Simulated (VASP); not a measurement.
A run of VASP 6.6.1 is set up as follows.

The input INCAR:

```
SYSTEM = ZrO2
PREC = Accurate
ENCUT = 600
EDIFF = 1E-6
ISMEAR = 0
SIGMA = 0.02
LREAL = .False.
LASPH = .True.
NELM = 120
ALGO = Normal
ISIF = 2
LWAVE = .False.
LCHARG = .True.
GGA = PS
LELF = .True.
LVHAR = .True.
NBANDS = 60
GGA_COMPAT = .False.
```

The input KPOINTS:

```
regular mesh
0
Gamma
  6 6 6
  0 0 0
```

File POSCAR:

```
ZrO2
1.0
    5.1277161562      0.0000000000     -0.0007812699
    0.0000000000      5.2114180847      0.0000000000
   -0.8827358182      0.0000000000      5.2215958650
Zr O
4 8
Direct
    0.2771541008      0.4567334412      0.7094740654
    0.7228458992      0.9567334412      0.7905259346
    0.7228458992      0.5432665588      0.2905259346
    0.2771541008      0.0432665588      0.2094740654
    0.4486448739      0.7422740292      0.9795251414
    0.5513551261      0.2422740292      0.5204748586
    0.5513551261      0.2577259708      0.0204748586
    0.4486448739      0.7577259708      0.4795251414
    0.0700359727      0.3365522185      0.3412834330
    0.9299640273      0.8365522185      0.1587165670
    0.9299640273      0.6634477815      0.6587165670
    0.0700359727      0.1634477815      0.8412834330
```

Potentials or basis: VASP PAW PBE potentials, release 64 (Zr_sv, O).

Command:

```console
$ cat potpaw_PBE.64/Zr_sv/POTCAR potpaw_PBE.64/O/POTCAR > POTCAR
$ mpirun -np 1 vasp_std > vasp.out
```

Question: What does it give for the band gap on the k mesh?

Answer: 3.59 eV, indirect (least direct gap 3.66 eV).

Question: What does it give for the largest force?

Answer: 0.031 eV/Å.

Forces in eV/Å, atoms in the order of the input:
```
Zr   0.025  0.017  0.006
Zr  -0.025  0.017 -0.006
Zr  -0.025 -0.017 -0.006
Zr   0.025 -0.017  0.006
O   -0.011  0.002  0.009
O    0.011  0.002 -0.009
O    0.011 -0.002 -0.009
O   -0.011 -0.002  0.009
O    0.001  0.002 -0.003
O   -0.001  0.002  0.003
O   -0.001 -0.002  0.003
O    0.001 -0.002 -0.003
```

Caveat: the PAW data sets were made with another functional, which shifts forces and pressure a little. A k mesh can miss the band edges.

The PBEsol single point behind this (12 atoms in its input) needed 16 min of wall time on one MPI rank of Intel Xeon 6975P-C. The host was shared with other jobs, which can slow a run.
